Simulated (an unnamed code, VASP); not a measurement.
## Ta in VASP and in the unnamed code

The input POSCAR:

```
Ta
1.0
   -1.6017416000      1.6512800000      1.6512800000
    1.6017416000     -1.6512800000      1.6512800000
    1.6017416000      1.6512800000     -1.6512800000
Ta
1
Direct
    0.0000000000      0.0000000000      0.0000000000
```

The input INCAR.step1:

```
SYSTEM = Ta
PREC = Accurate
ENCUT = 520
ISMEAR = 0
SIGMA = 0.15
LREAL = .FALSE.
LASPH = .TRUE.
NELM = 80
NBANDS = 12
GGA = PE
ALGO = Normal
EDIFF = 1E-4
LWAVE = .TRUE.
LCHARG = .FALSE.
```

INCAR.step2

```
SYSTEM = Ta
PREC = Accurate
ENCUT = 520
EDIFF = 1E-6
ISMEAR = 0
SIGMA = 0.15
LREAL = .FALSE.
LASPH = .TRUE.
NELM = 80
ALGO = Normal
ISIF = 2
LWAVE = .FALSE.
LCHARG = .FALSE.
METAGGA = R2SCAN
LMIXTAU = .TRUE.
NBANDS = 12
ISTART = 1
```

Contents of KPOINTS:

```
regular mesh
0
G
  20 20 20
  0 0 0
```

Input for the unnamed code:

```yaml
crystal:
  lattice:
    - [-1.6017416, 1.65128, 1.65128]
    - [1.6017416, -1.65128, 1.65128]
    - [1.6017416, 1.65128, -1.65128]
  atoms:
    - { symbol: Ta, position: [0.0, 0.0, 0.0] }
basis:
  ecutwfc: 500
kpoints:
  mp_grid: { grid: [20, 20, 20] }
hamiltonian:
  xc: r2scan
scf:
  occupations: { method: gaussian, width: 0.15 }
output:
  forces: true
  stress: true
  eigenvalues: true
```

Change from the starting cell: strain -0.0300 x Voigt [1, 0, 0, 0, 0, 0], atoms carried along.

Alike in both runs: task single point; functional r2SCAN; k mesh 20 × 20 × 20; occupations gaussian, width 0.15 eV; no spin polarisation.

|  | VASP | unnamed code |
| --- | --- | --- |
| version | VASP 6.6.1 | unnamed code |
| potentials or method | VASP PAW PBE potentials, release 64 (Ta_pv) | scalar-relativistic, plane waves, PAW |
| plane-wave cutoff (eV) | 520 | 500 |
| valence electrons in the cell | 11 | 13 |

VASP gave:

| Quantity | Value |
| --- | --- |
| gap on the k mesh at the Fermi level (eV) | none |
| pressure (GPa) | 8.0 |
| traceless stress, the component that is largest in VASP (GPa) | 2.67 |

Question: What did the unnamed code give for the same quantities?

Answer: gap on the k mesh at the Fermi level (eV): none; pressure (GPa): 7.2; traceless stress, the component that is largest in VASP (GPa): 2.69.

VASP's potentials were made for PBE, not for r2SCAN. A gap of «none» marks a metal or a gap that the smearing closes. With one functional, cell and mesh, what is left measures potentials, basis and numerics. VASP's potentials hold 11 valence electrons a cell and the unnamed code's 13, so a difference there can come from the potentials and not from the codes.

Spin-orbit coupling is off throughout.

Cost of the runs:

|  | VASP | unnamed code |
| --- | --- | --- |
| wall time | not given | 27 s |
| run on | 1 core | 1 thread |
| processor | Intel Xeon 6975P-C (Granite Rapids) | Intel Xeon at 2.5 GHz (Skylake/Cascade Lake) |
| launch command | `mpirun -np 1 vasp_std > vasp.out` | `dft run input.yaml --threads 1 --pin off --max-ram 2560MiB --backend cpu --events-out ev --progress --plain --runs-dir out` |

Each time is that of a single run on a shared host, so it is rough. A run may also have computed things that aren't shown. The unnamed code was a development build. These times show the scale of the cost.
